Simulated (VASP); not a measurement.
# GaAs (zincblende type) (F-43m) in VASP: single point with LDA

Aim: the single point of GaAs (zincblende type) with LDA.

All numbers are computed with VASP 6.6.1; they aren't measurements. Logs are shortened: lines on timing, memory, paths and dates and some standing lists are left out, and cuts for length are marked.

## 1. The cell of the first run

The structure is cubic, space group F-43m (No. 216). The conventional cell has a = 5.202 Å, b = 5.202 Å, c = 5.202 Å, α = 90.00°, β = 90.00°, γ = 90.00°. Ga (site symmetry -43m) has 4 As at 2.25 Å within 3.0 Å. As (site symmetry -43m) has 4 Ga at 2.25 Å within 3.0 Å.

## 2. Single point, LDA, collinear spin

The input, INCAR:

```
PREC = Accurate
ENCUT = 500
EDIFF = 1E-6
ISMEAR = -1
SIGMA = 0.001
LREAL = F
LASPH = T
NELM = 200
ALGO = Normal
ISIF = 2
LWAVE = F
LCHARG = F
ISPIN = 2
MAGMOM = 2 4
LORBIT = 11
NBANDS = 20
GGA_COMPAT = F
```

The input, KPOINTS:

```
regular mesh
0
Gamma
  13 13 13
```

The input, POSCAR:

```
GaAs
1.0
    0.0000000000      2.6009003889      2.6009003889
    2.6009003889      0.0000000000      2.6009003889
    2.6009003889      2.6009003889      0.0000000000
Ga As
1 1
Direct
    0.0000000000      0.0000000000      0.0000000000
    0.2500000000      0.2500000000      0.2500000000
```

Potentials or basis: VASP PAW LDA potentials, release 64 (Ga_d, As).

Run with:

```bash
$ cat potpaw_LDA.64/Ga_d/POTCAR potpaw_LDA.64/As/POTCAR > POTCAR
$ mpirun -np 1 vasp_std > vasp.out
```

OUTCAR:

```text
PREC = Accurate
   ENCUT = 500
   EDIFF = 1E-6
   ISMEAR = -1
   LREAL = F
   LASPH = T
   NELM = 200
   ISIF = 2
   ISPIN = 2
   LORBIT = 11

 ion  position               nearest neighbor table
   1  0.000  0.000  0.000-   2 2.25   2 2.25   2 2.25   2 2.25
   2  0.250  0.250  0.250-   1 2.25   1 2.25   1 2.25   1 2.25

  LATTYP: Found a face centered cubic cell.
 ALAT       =     5.2018007778

  Lattice vectors:

 A1 = (   0.0000000000,   2.6009003889,   2.6009003889)
 A2 = (   2.6009003889,   0.0000000000,   2.6009003889)
 A3 = (   2.6009003889,   2.6009003889,   0.0000000000)

Analysis of symmetry for initial positions (statically):
=====================================================================
 Subroutine PRICEL returns:
 Original cell was already a primitive cell.

 Routine SETGRP: Setting up the symmetry group for a
 face centered cubic supercell.

 Subroutine GETGRP returns: Found 24 space group operations
 (whereof 24 operations were pure point group operations)
 out of a pool of 48 trial point group operations.

The static configuration has the point symmetry T_d .

Analysis of symmetry for dynamics (positions and initial velocities):
=====================================================================
 Subroutine PRICEL returns:
 Original cell was already a primitive cell.

 Routine SETGRP: Setting up the symmetry group for a
 face centered cubic supercell.

 Subroutine GETGRP returns: Found 24 space group operations
 (whereof 24 operations were pure point group operations)
 out of a pool of 48 trial point group operations.

The dynamic configuration has the point symmetry T_d .

Analysis of structural, dynamic, and magnetic symmetry:
=====================================================================
 Subroutine PRICEL returns:
 Original cell was already a primitive cell.

 Routine SETGRP: Setting up the symmetry group for a
 face centered cubic supercell.

 Subroutine GETGRP returns: Found 24 space group operations
 (whereof 24 operations were pure point group operations)
 out of a pool of 48 trial point group operations.

The overall configuration has the point symmetry T_d .

 Subroutine INISYM returns: Found 24 space group operations
 (whereof 24 operations are pure point group operations),
 and found     1 'primitive' translations

[... 110 lines left out ...]
   EFERMI_NEDOS =   21; number of points for ismear=-14 and -15
   IALGO  =     38    algorithm
   IMIX   =      4    mixing-type and parameters
     AMIX     =   0.40;   BMIX     =  1.00
     AMIX_MAG =   1.60;   BMIX_MAG =  1.00
  volume/ion in A,a.u.               =      17.59       118.73
  Fermi-wavevector in a.u.,A,eV,Ry     =   1.309278  2.474177 23.323236  1.714209
  Thomas-Fermi vector in A             =   2.439888
   LORBIT       =     11    0 simple, 1 ext, 2 COOP (PROOUT), +10 PAW based schemes
   GGA     = CA    functional components
   LHFCALC =     F    Hartree Fock is set to
   AEXX    =    0.0000 exact exchange contribution
   IVDW    =     0    specifies the selected vdW correction
   LEPSILON=     F    determine dielectric tensor
   LRPA    =     F    only Hartree local field effects (RPA)
 spin polarized calculation
  energy-cutoff  :      500.00
  volume of cell :       35.19
 maximum number of plane-waves:       911
   NGX = 13   NGY = 13   NGZ = 13

 number of electron      18.0000015 magnetization      -0.0005613

 number of electron      18.0000015 magnetization       0.0002820

 Free energy of the ion-electron system (eV)
  ---------------------------------------------------
  ext. energy  EPLUGINS =         0.00000000
  ---------------------------------------------------
  free energy    TOTEN  =        -8.99703273 eV

  energy without entropy =       -8.99703273  energy(sigma->0) =       -8.99703273

 E-fermi :   6.6633     XC(G=0): -11.0632

 val. band max:        6.5555980213   @ k =   0.0000   0.0000   0.0000
 cond. band min:       7.3336001919   @ k =   0.4615   0.4615   0.0000
 fundamental gap:      0.7780021705
 Fermi energy:         6.6632778950

 spin component 1

 k-point     1 :       0.0000    0.0000    0.0000
  band No.  band energies     occupation
      1      -9.0800      1.00000
      2      -9.0800      1.00000
      3      -9.0800      1.00000
      4      -8.9180      1.00000
      5      -8.9180      1.00000
      6      -8.3242      1.00000
[... 541 lines left out ...]
     19      25.8008      0.00000
     20      27.0539      0.00000

 [... further k-points ...]

 spin component 2

 k-point     1 :       0.0000    0.0000    0.0000
  band No.  band energies     occupation
      1      -9.0801      1.00000
      2      -9.0801      1.00000
      3      -9.0801      1.00000
      4      -8.9182      1.00000
      5      -8.9182      1.00000
      6      -8.3241      1.00000
[... 541 lines left out ...]
     19      25.8009      0.00000
     20      27.0540      0.00000

 [... further k-points ...]

------------------------ aborting loop because EDIFF is reached ----------------------------------------

  FORCE on cell =-STRESS in cart. coord.  units (eV):
  Direction    XX          YY          ZZ          XY          YZ          ZX
  --------------------------------------------------------------------------------------
  -------------------------------------------------------------------------------------
  Total        6.2229980      6.2229980      6.2229980     -0.0000000      0.0000000     -0.0000000
  in kB      283.3407805    283.3407805    283.3407805     -0.0000000      0.0000000     -0.0000000
  external PRESSURE =     283.3407805 kB  Pullay stress =       0.0000000 kB

 VOLUME and BASIS-vectors are now :
 -----------------------------------------------------------------------------
  energy-cutoff  :      500.00
  volume of cell :       35.19
      direct lattice vectors                 reciprocal lattice vectors
     0.000000000  2.600900389  2.600900389    -0.192241119  0.192241119  0.192241119
     2.600900389  0.000000000  2.600900389     0.192241119 -0.192241119  0.192241119
     2.600900389  2.600900389  0.000000000     0.192241119  0.192241119 -0.192241119

 POSITION                                       TOTAL-FORCE (eV/Angst)
 -----------------------------------------------------------------------------------
      0.00000      0.00000      0.00000        -0.000000     -0.000000     -0.000000
      1.30045      1.30045      1.30045         0.000000      0.000000      0.000000
 -----------------------------------------------------------------------------------
    total drift:                                0.000002      0.000002      0.000001

  FREE ENERGIE OF THE ION-ELECTRON SYSTEM (eV)
  ---------------------------------------------------
  free  energy   TOTEN  =        -8.9970327325 eV

  energy  without entropy=       -8.9970327325  energy(sigma->0) =       -8.99703273

 total charge

# of ion       s       p       d       tot
------------------------------------------
    1        0.919   1.101  10.054  12.074
    2        1.206   1.806   0.056   3.068
--------------------------------------------------
tot          2.125   2.907  10.110  15.142

 magnetization (x)

# of ion       s       p       d       tot
------------------------------------------
    1        0.000   0.000  -0.000   0.000
    2       -0.000  -0.000   0.000  -0.000
--------------------------------------------------
tot          0.000  -0.000  -0.000  -0.000
```

It took 79 s on 1 thread of Intel Xeon 8481C, shared host; peak memory 0.21 GiB.

What came out:

```
Free energy                                           : -8.9970 eV
Pressure                                              : 28.3 GPa
Band gap on the k mesh                                : 0.78 eV (least direct gap 2.35 eV)
Net moment                                            : 0.00 μB per cell
Valence electrons inside the program's atomic spheres : Ga 12.07; As 3.07
```

Caveat: the cell stands under pressure; semilocal functionals underestimate gaps, and a narrow one can read as zero; an odd mesh through Γ misses points on the zone boundary, where band edges can lie.
